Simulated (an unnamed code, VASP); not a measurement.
One calculation of BaF2, two programs

File POSCAR:

```
BaF2
1.0
    0.0000000000      3.0973169615      3.0973169615
    3.0973169615      0.0000000000      3.0973169615
    3.0973169615      3.0973169615      0.0000000000
Ba F
1 2
Direct
    0.0000000000      0.0000000000      0.0000000000
    0.2500000000      0.2500000000      0.2500000000
    0.7500000000      0.7500000000      0.7500000000
```

The input INCAR.step1:

```
SYSTEM = BaF2
ALGO = Normal ; EDIFF = 1E-5
ENCUT = 580 ; GGA = PE
GGA_COMPAT = .False. ; ISMEAR = 0
LASPH = .True. ; LCHARG = .False.
LREAL = .False. ; LWAVE = .True.
NBANDS = 19 ; NELM = 120
PREC = Accurate ; SIGMA = 0.05
```

The input INCAR.step2:

```
SYSTEM = BaF2
ALGO = Normal ; EDIFF = 1E-8
ENCUT = 580 ; GGA_COMPAT = .False.
ISIF = 2 ; ISMEAR = 0
ISTART = 1 ; LASPH = .True.
LCHARG = .False. ; LEFG = .True.
LMIXTAU = .True. ; LREAL = .False.
LWAVE = .False. ; METAGGA = R2SCAN
NBANDS = 19 ; NELM = 120
PREC = Accurate ; SIGMA = 0.05
```

File KPOINTS:

```
k-points
0
Gamma
  6 6 6
  0 0 0
```

Input for the unnamed code:

```yaml
crystal:
  lattice:
    - [0.0, 3.0973169615, 3.0973169615]
    - [3.0973169615, 0.0, 3.0973169615]
    - [3.0973169615, 3.0973169615, 0.0]
  atoms:
    - { symbol: Ba, position: [0.0, 0.0, 0.0] }
    - { symbol: F, position: [0.25, 0.25, 0.25] }
    - { symbol: F, position: [0.75, 0.75, 0.75] }
basis:
  ecutwfc: 500
  ecutrho_ratio: 4
kpoints:
  mp_grid: { grid: [6, 6, 6] }
hamiltonian:
  xc: r2scan
scf:
  occupations: { method: gaussian, width: 0.05 }
  n_extra_bands: 25
output:
  forces: true
  stress: true
  eigenvalues: true
  optics: { de: 0.05 }
  efg: {}
```

Alike in both runs: task electric field gradients; functional r2SCAN; k mesh 6 × 6 × 6; occupations gaussian, width 0.05 eV; no spin polarisation.

|  | VASP | unnamed code |
| --- | --- | --- |
| version | VASP 6.6.1 | unnamed code |
| potentials or method | VASP PAW PBE potentials, release 64 (Ba_sv, F) | scalar-relativistic, plane waves, PAW |
| plane-wave cutoff (eV) | 580 | 500 |
| valence electrons in the cell | 24 | 24 |

The unnamed code gave:

| Quantity | Value |
| --- | --- |
| gap on the k mesh at the Fermi level (eV) | 7.44 |
| least direct gap on the mesh (eV) | 7.52 |
| pressure (GPa) | 0.0 |

Task: What did VASP give for the same quantities?

Result: gap on the k mesh at the Fermi level (eV): 7.36; least direct gap on the mesh (eV): 7.42; pressure (GPa): 1.0.

VASP's potentials were made for PBE, not for r2SCAN.

Neither program's run includes spin-orbit coupling.

Run times:

- unnamed code: 13 s of wall time on 4 threads of an Arm Neoverse V1, started by `dft run input.yaml --threads 4 --pin off --max-ram 7168MiB --backend cpu --events-out ev --progress --plain --runs-dir out`.

Each time is that of a single run on a shared host, so it is rough. A run may also have computed things that aren't shown. The unnamed code was a development build.
